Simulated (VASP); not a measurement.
# SrTiO3 (Pm-3m) in VASP: single point with LDA

Aim: the single point of SrTiO3 with LDA.

All numbers are computed with VASP 6.6.1; they aren't measurements. Logs are shortened: lines on timing, memory, paths and dates and some standing lists are left out, and cuts for length are marked.

## (1) The cell of the first run

Symmetry: Pm-3m, No. 221, cubic system. The conventional cell has a = 3.855 Å, b = 3.855 Å, c = 3.855 Å, α = 90.00°, β = 90.00°, γ = 90.00°. Sr (site symmetry m-3m) has 12 O at 2.73 Å and 8 Ti at 3.34 Å within 3.6 Å. Within 2.6 Å of Ti (site symmetry m-3m) lie 6 O at 1.93 Å. O (site symmetry 4/mmm) has 2 Ti at 1.93 Å within 2.6 Å.

## (2) Single point, LDA

INCAR reads:

```
  ALGO = Normal
  EDIFF = 1E-6
  ENCUT = 600
  GGA = CA
  GGA_COMPAT = False
  ISIF = 2
  ISMEAR = 0
  LASPH = True
  LCHARG = False
  LREAL = False
  LWAVE = False
  NBANDS = 28
  NELM = 120
  PREC = Accurate
  SIGMA = 0.02
```

KPOINTS reads:

```
k-points
0
Gamma
  8 8 8
```

POSCAR reads:

```
SrTiO3
1.0
    3.8547969694      0.0000000000      0.0000000000
    0.0000000000      3.8547969694      0.0000000000
    0.0000000000      0.0000000000      3.8547969694
Sr Ti O
1 1 3
Direct
    0.0000000000      0.0000000000      0.0000000000
    0.5000000000      0.5000000000      0.5000000000
    0.5000000000      0.5000000000      0.0000000000
    0.0000000000      0.5000000000      0.5000000000
    0.5000000000      0.0000000000      0.5000000000
```

Potentials or basis: VASP PAW LDA potentials, release 64 (Sr_sv, Ti_sv, O).

Launch:

```console
> cat potpaw_LDA.64/Sr_sv/POTCAR potpaw_LDA.64/Ti_sv/POTCAR potpaw_LDA.64/O/POTCAR > POTCAR
> mpirun -np 1 vasp_std > vasp.out
```

OUTCAR:

```text
EDIFF = 1E-6
   ENCUT = 600
   GGA = CA
   ISIF = 2
   ISMEAR = 0
   LASPH = True
   LREAL = False
   NELM = 120
   PREC = Accurate

 ion  position               nearest neighbor table
   1  0.000  0.000  0.000-   3 2.73   4 2.73   5 2.73   4 2.73   5 2.73   3 2.73   4 2.73   4 2.73
                             3 2.73   5 2.73   5 2.73   3 2.73   2 3.34   2 3.34   2 3.34   2 3.34
   2  0.500  0.500  0.500-   3 1.93   4 1.93   5 1.93   3 1.93   5 1.93   4 1.93   1 3.34   1 3.34
                             1 3.34   1 3.34   1 3.34   1 3.34   1 3.34   1 3.34
   3  0.500  0.500  0.000-   2 1.93   2 1.93   1 2.73   1 2.73   1 2.73   1 2.73
   4  0.000  0.500  0.500-   2 1.93   2 1.93   1 2.73   1 2.73   1 2.73   1 2.73
   5  0.500  0.000  0.500-   2 1.93   2 1.93   1 2.73   1 2.73   1 2.73   1 2.73

  LATTYP: Found a simple cubic cell.
 ALAT       =     3.8547969694

  Lattice vectors:

 A1 = (   3.8547969694,   0.0000000000,   0.0000000000)
 A2 = (   0.0000000000,   3.8547969694,   0.0000000000)
 A3 = (   0.0000000000,   0.0000000000,   3.8547969694)

Analysis of symmetry for initial positions (statically):
=====================================================================
 Subroutine PRICEL returns:
 Original cell was already a primitive cell.

 Routine SETGRP: Setting up the symmetry group for a
 simple cubic supercell.

 Subroutine GETGRP returns: Found 48 space group operations
 (whereof 48 operations were pure point group operations)
 out of a pool of 48 trial point group operations.

The static configuration has the point symmetry O_h .

Analysis of symmetry for dynamics (positions and initial velocities):
=====================================================================
 Subroutine PRICEL returns:
 Original cell was already a primitive cell.

 Routine SETGRP: Setting up the symmetry group for a
 simple cubic supercell.

 Subroutine GETGRP returns: Found 48 space group operations
 (whereof 48 operations were pure point group operations)
 out of a pool of 48 trial point group operations.

The dynamic configuration has the point symmetry O_h .

 Subroutine INISYM returns: Found 48 space group operations
 (whereof 48 operations are pure point group operations),
 and found     1 'primitive' translations

----------------------------------------------------------------------------------------

                                     Primitive cell

  volume of cell :      57.2802

  direct lattice vectors                    reciprocal lattice vectors
     3.854796969  0.000000000  0.000000000     0.259417035  0.000000000  0.000000000
     0.000000000  3.854796969  0.000000000     0.000000000  0.259417035  0.000000000
     0.000000000  0.000000000  3.854796969     0.000000000  0.000000000  0.259417035

  length of vectors
     3.854796969  3.854796969  3.854796969     0.259417035  0.259417035  0.259417035

  position of ions in fractional coordinates (direct lattice)
     0.000000000  0.000000000  0.000000000
     0.500000000  0.500000000  0.500000000
     0.500000000  0.500000000  0.000000000
     0.000000000  0.500000000  0.500000000
     0.500000000  0.000000000  0.500000000

  ion indices of the primitive-cell ions
   primitive index   ion index
                 1           1
                 2           2
                 3           3
                 4           4
                 5           5

----------------------------------------------------------------------------------------

 KPOINTS: k-points

Automatic generation of k-mesh.
 Grid dimensions read from file:
 generate k-points for:    8    8    8

 Generating k-lattice:

  Cartesian coordinates                     Fractional coordinates (reciprocal lattice)
     0.032427129  0.000000000  0.000000000     0.125000000  0.000000000  0.000000000
     0.000000000  0.032427129  0.000000000     0.000000000  0.125000000  0.000000000
     0.000000000  0.000000000  0.032427129     0.000000000  0.000000000  0.125000000

  Length of vectors
     0.032427129  0.032427129  0.032427129

  Shift w.r.t. Gamma in fractional coordinates (k-lattice)
     0.000000000  0.000000000  0.000000000

 Subroutine IBZKPT returns following result:
 ===========================================

 Found     35 irreducible k-points:

 Following reciprocal coordinates:
            Coordinates               Weight
  0.000000  0.000000  0.000000      1.000000
  0.125000  0.000000  0.000000      6.000000
  0.250000  0.000000  0.000000      6.000000
  0.375000  0.000000  0.000000      6.000000
  0.500000  0.000000  0.000000      3.000000
  0.125000  0.125000  0.000000     12.000000
[... 16 lines left out ...]
  0.375000  0.375000  0.125000     24.000000
  0.500000  0.375000  0.125000     24.000000
 [... further k-points ...]
   k-points           NKPTS =     35   k-points in BZ     NKDIM =     35   number of bands    NBANDS=     28
   number of dos      NEDOS =    301   number of ions     NIONS =      5
   total plane-waves  NPLWV =  32768
   dimension x,y,z NGX =    32 NGY =   32 NGZ =   32
   dimension x,y,z NGXF=    64 NGYF=   64 NGZF=   64
   ions per type =               1   1   3
   NGX,Y,Z   is equivalent  to a cutoff of  13.80, 13.80, 13.80 a.u.
   NGXF,Y,Z  is equivalent  to a cutoff of  27.60, 27.60, 27.60 a.u.
 SYSTEM =  unknown system
   PREC   = accura    normal or accurate (medium, high low for compatibility)
   ISTART =      0    job   : 0-new  1-cont  2-samecut
   ICHARG =      2    charge: 1-file 2-atom 10-const
   ISPIN  =      1    spin polarized calculation?
   LNONCOLLINEAR =      F non collinear calculations
   LSORBIT =      F    spin-orbit coupling
   LASPH  =      T    aspherical Exc in radial PAW
   ENCUT  =  600.0 eV  44.10 Ry    6.64 a.u.   7.70  7.70  7.70*2*pi/ulx,y,z
   NELM   =    120;   NELMIN=  2; NELMDL= -5     # of ELM steps
   EDIFF  = 0.1E-05   stopping-criterion for ELM
   LREAL  =      F    real-space projection
   EDIFFG = 0.1E-04   stopping-criterion for IOM
   NSW    =      0    number of steps for IOM
   IBRION =     -1    ionic relax: 0-MD 1-quasi-New 2-CG
   NFREE  =      0    steps in history (QN), initial steepest desc. (CG)
   ISIF   =      2    stress and relaxation
   ISYM   =      2    0-nonsym 1-usesym 2-fastsym
   POTIM  = 0.5000    time-step for ionic-motion
   TEBEG  =    0.0;   TEEND  =   0.0 temperature during run
   PSTRESS=    0.0 pullay stress
   NELECT =      40.0000    total number of electrons
   NUPDOWN=      -1.0000    fix difference up-down
   EMIN   =  10.00;   EMAX   =-10.00  energy-range for DOS
   EFERMI =   0.00;   METHOD = LEGACY
   ISMEAR =     0;   SIGMA  =   0.02  broadening in eV -4-tet -1-fermi 0-gaus
   EFERMI_NEDOS =   21; number of points for ismear=-14 and -15
   IALGO  =     38    algorithm
   IMIX   =      4    mixing-type and parameters
     AMIX     =   0.40;   BMIX     =  1.00
     AMIX_MAG =   1.60;   BMIX_MAG =  1.00
  volume/ion in A,a.u.               =      11.46        77.31
  Fermi-wavevector in a.u.,A,eV,Ry     =   1.452424  2.744683 28.701960  2.109535
  Thomas-Fermi vector in A             =   2.569807
   LORBIT       =      0    0 simple, 1 ext, 2 COOP (PROOUT), +10 PAW based schemes
   GGA     = CA    functional components
   LHFCALC =     F    Hartree Fock is set to
   AEXX    =    0.0000 exact exchange contribution
   IVDW    =     0    specifies the selected vdW correction
   LEPSILON=     F    determine dielectric tensor
   LRPA    =     F    only Hartree local field effects (RPA)
 non-spin polarized calculation
 Gauss-broadening in eV      SIGMA  =   0.02
  energy-cutoff  :      600.00
  volume of cell :       57.28
 maximum number of plane-waves:      1936
 NGX is ok and might be reduce to    32
   NGX = 15   NGY = 15   NGZ = 15

 number of electron      39.9999998 magnetization

 Free energy of the ion-electron system (eV)
  ---------------------------------------------------
  ext. energy  EPLUGINS =         0.00000000
  ---------------------------------------------------
  free energy    TOTEN  =       -44.18352811 eV

  energy without entropy =      -44.18352811  energy(sigma->0) =      -44.18352811

 E-fermi :   4.3579     XC(G=0): -11.9985

 val. band max:        4.2045543685   @ k =   0.5000   0.5000   0.5000
 cond. band min:       6.0207561352   @ k =   0.0000   0.0000   0.0000
 fundamental gap:      1.8162017667
 Fermi energy:         4.3578681871

 k-point     1 :       0.0000    0.0000    0.0000
  band No.  band energies     occupation
      1     -51.3642      2.00000
      2     -28.1762      2.00000
      3     -28.0448      2.00000
      4     -28.0448      2.00000
      5     -28.0448      2.00000
      6     -13.0684      2.00000
[... 20 lines left out ...]
     27       9.4728      0.00000
     28      10.5484      0.00000

 k-point     2 :       0.1250    0.0000    0.0000
  band No.  band energies     occupation
      1     -51.3639      2.00000
      2     -28.1935      2.00000
      3     -28.0443      2.00000
      4     -28.0443      2.00000
      5     -28.0359      2.00000
      6     -13.0824      2.00000
[... 20 lines left out ...]
     27       9.7631      0.00000
     28      10.9298      0.00000

 k-point     3 :       0.2500    0.0000    0.0000
  band No.  band energies     occupation
      1     -51.3632      2.00000
      2     -28.2312      2.00000
      3     -28.0429      2.00000
      4     -28.0429      2.00000
      5     -28.0181      2.00000
      6     -13.1758      2.00000
[... 20 lines left out ...]
     27      10.5048      0.00000
     28      11.9568      0.00000

 k-point     4 :       0.3750    0.0000    0.0000
  band No.  band energies     occupation
      1     -51.3625      2.00000
      2     -28.2660      2.00000
      3     -28.0415      2.00000
      4     -28.0415      2.00000
      5     -28.0029      2.00000
      6     -13.3111      2.00000
[... 20 lines left out ...]
     27      11.3111      0.00000
     28      12.3183      0.00000

 k-point     5 :       0.5000    0.0000    0.0000
  band No.  band energies     occupation
      1     -51.3622      2.00000
      2     -28.2799      2.00000
      3     -28.0409      2.00000
      4     -28.0409      2.00000
      5     -27.9970      2.00000
      6     -13.3713      2.00000
[... 20 lines left out ...]
     27      11.6763      0.00000
     28      12.2528      0.00000

 k-point     6 :       0.1250    0.1250    0.0000
  band No.  band energies     occupation
      1     -51.3636      2.00000
      2     -28.2022      2.00000
      3     -28.0574      2.00000
      4     -28.0437      2.00000
      5     -28.0221      2.00000
      6     -13.0741      2.00000
[... 463 lines left out ...]
      5     -28.0252      2.00000
      6     -12.9044      2.00000
[... 20 lines left out ...]
     27      12.1960      0.00000
     28      12.6006      0.00000

 k-point    22 :       0.5000    0.2500    0.1250
  band No.  band energies     occupation
      1     -51.3609      2.00000
      2     -28.2225      2.00000
      3     -28.0851      2.00000
      4     -28.0522      2.00000
      5     -28.0374      2.00000
      6     -12.9130      2.00000
[... 20 lines left out ...]
     27      12.4199      0.00000
     28      12.7679      0.00000

 k-point    23 :       0.3750    0.3750    0.1250
  band No.  band energies     occupation
      1     -51.3605      2.00000
      2     -28.1867      2.00000
      3     -28.1169      2.00000
      4     -28.0587      2.00000
      5     -28.0474      2.00000
      6     -12.6558      2.00000
[... 20 lines left out ...]
     27      12.5214      0.00000
     28      12.9727      0.00000

 k-point    24 :       0.5000    0.3750    0.1250
  band No.  band energies     occupation
      1     -51.3602      2.00000
      2     -28.1756      2.00000
      3     -28.1164      2.00000
      4     -28.0750      2.00000
      5     -28.0508      2.00000
      6     -12.5591      2.00000
[... 20 lines left out ...]
     27      12.7521      0.00000
     28      13.0931      0.00000

 [... further k-points ...]

------------------------ aborting loop because EDIFF is reached ----------------------------------------

  FORCE on cell =-STRESS in cart. coord.  units (eV):
  Direction    XX          YY          ZZ          XY          YZ          ZX
  --------------------------------------------------------------------------------------
  -------------------------------------------------------------------------------------
  Total        0.2810654      0.2810654      0.2810654      0.0000000     -0.0000000     -0.0000000
  in kB        7.8616439      7.8616439      7.8616439      0.0000000     -0.0000000     -0.0000000
  external PRESSURE =       7.8616439 kB  Pullay stress =       0.0000000 kB

 VOLUME and BASIS-vectors are now :
 -----------------------------------------------------------------------------
  energy-cutoff  :      600.00
  volume of cell :       57.28
      direct lattice vectors                 reciprocal lattice vectors
     3.854796969  0.000000000  0.000000000     0.259417035  0.000000000  0.000000000
     0.000000000  3.854796969  0.000000000     0.000000000  0.259417035  0.000000000
     0.000000000  0.000000000  3.854796969     0.000000000  0.000000000  0.259417035

 POSITION                                       TOTAL-FORCE (eV/Angst)
 -----------------------------------------------------------------------------------
      0.00000      0.00000      0.00000         0.000000      0.000000      0.000000
      1.92740      1.92740      1.92740         0.000000      0.000000      0.000000
      1.92740      1.92740      0.00000         0.000000      0.000000      0.000000
      0.00000      1.92740      1.92740         0.000000      0.000000      0.000000
      1.92740      0.00000      1.92740         0.000000      0.000000      0.000000
 -----------------------------------------------------------------------------------
    total drift:                                0.000000     -0.000000     -0.000000

  FREE ENERGIE OF THE ION-ELECTRON SYSTEM (eV)
  ---------------------------------------------------
  free  energy   TOTEN  =       -44.1835281058 eV

  energy  without entropy=      -44.1835281058  energy(sigma->0) =      -44.18352811
```

Wall time 46 s (1 thread of Intel Xeon (Emerald Rapids), shared host); peak memory 0.2 GiB.

Results:

```
Free energy            : -44.1835 eV
Pressure               : 0.8 GPa
Band gap on the k mesh : 1.82 eV (least direct gap 2.15 eV)
```

A k mesh can miss the band edges.
